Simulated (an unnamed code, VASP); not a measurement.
AlN: VASP beside the unnamed code

```
CELL_PARAMETERS angstrom
3.11369 0.00000 0.00000
-1.55685 2.69654 0.00000
0.00000 0.00000 4.98342
ATOMIC_POSITIONS crystal
Al 0.26107 0.66667 0.95636
Al 0.66667 0.33333 0.50151
N 0.33333 0.66667 0.38349
N 0.66667 0.33333 0.88349
```

Alike in both runs: task single point; functional PBEsol; k mesh 12 × 12 × 6; occupations gaussian, width 0.05 eV; no spin polarisation.

|  | VASP | unnamed code |
| --- | --- | --- |
| version | VASP 6.6.1 | unnamed code |
| potentials or method | VASP PAW PBE potentials, release 64 (Al, N) | scalar-relativistic, plane waves, PAW |
| plane-wave cutoff (eV) | 600 | 420 |
| valence electrons in the cell | 16 | 16 |

|  | VASP | unnamed code | unnamed code less VASP |
| --- | --- | --- | --- |
| gap on the k mesh at the Fermi level (eV) | 3.49 | 3.47 | -0.016 |
| least direct gap on the mesh (eV) | 3.49 | 3.47 | -0.016 |
| pressure (GPa) | 6.9 | 6.9 | 0.00 |
| traceless stress, the component that is largest in VASP (GPa) | 15.11 | 14.81 | -0.297 |
| rms of the force components (eV/Å) | 2.601 | 2.567 | -0.0342 |

VASP's potentials were made for PBE, not for PBEsol. Atom by atom the forces differ by 0.036 eV/Å (rms over components).

Cost of the runs:

- unnamed code: 12 s of wall time on 2 threads of an Intel Xeon at 2.7 GHz, started by `dft run input.yaml --threads 2 --pin off --max-ram 5120MiB --backend cpu --events-out ev --progress --plain --runs-dir out`.

Each time is that of a single run on a host shared with other jobs, which can slow it. A run may also have computed things that aren't shown. The unnamed code was a development build.
